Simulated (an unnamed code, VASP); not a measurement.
Two plane-wave programs on V

Contents of INCAR:

```
SYSTEM = V
  PREC = Accurate
  ENCUT = 520
  EDIFF = 1E-6
  ISMEAR = -1
  SIGMA = 0.1
  LREAL = .False.
  LASPH = .True.
  NELM = 80
  ALGO = Normal
  ISIF = 2
  LWAVE = .False.
  LCHARG = .False.
  GGA = CA
  NBANDS = 12
```

KPOINTS

```
regular mesh
0
Gamma
  15 15 15
  0 0 0
```

Contents of POSCAR:

```
V
1.0
    2.4724510763      0.0000000000      0.0000000000
    0.0000000000      2.4724510763      0.0000000000
    0.0000000000      0.0000000000      2.4724510763
V
1
Direct
    0.0000000000      0.0000000000      0.0000000000
```

Input for the unnamed code:

```yaml
crystal:
  lattice:
    - [2.4724510763, 0.0, 0.0]
    - [0.0, 2.4724510763, 0.0]
    - [0.0, 0.0, 2.4724510763]
  atoms:
    - { symbol: V, position: [0.0, 0.0, 0.0] }
hamiltonian:
  xc: lda
  pseudopotentials:
    kind: paw
    paw:
      V: "pseudopotentials/V.paw"
basis:
  ecutwfc: 420
  fft_grid_basis: typed
kpoints:
  mp_grid: { grid: [15, 15, 15], shift: [0, 0, 0] }
magnetization:
  spin_polarized: false
scf:
  occupations: { method: fermi_dirac, width: 0.1 }
  lower_state_search: "off"
output:
  stress: true
  write_density: true
  write_potential: true
  elf: true
  volumetric_format: npy
```

Alike in both runs: task single point; functional LDA; k mesh 15 × 15 × 15; occupations fermi-dirac, width 0.1 eV; no spin polarisation.

```csv
,VASP,unnamed code
version,VASP 6.6.1,unnamed code
potentials or method,"VASP PAW LDA potentials, release 64 (V_sv), cutoff 520 eV","plane waves (420 eV) with PAW, scalar-relativistic"
valence electrons in the cell,13,13
```

The unnamed code gave:

- pressure (GPa): -14.1

Question: What did VASP give for the same quantities?

Answer: Pressure (GPa): -13.8.

LDA's correlation is that of Perdew and Zunger in VASP and of Perdew and Wang (1992) in the unnamed code.
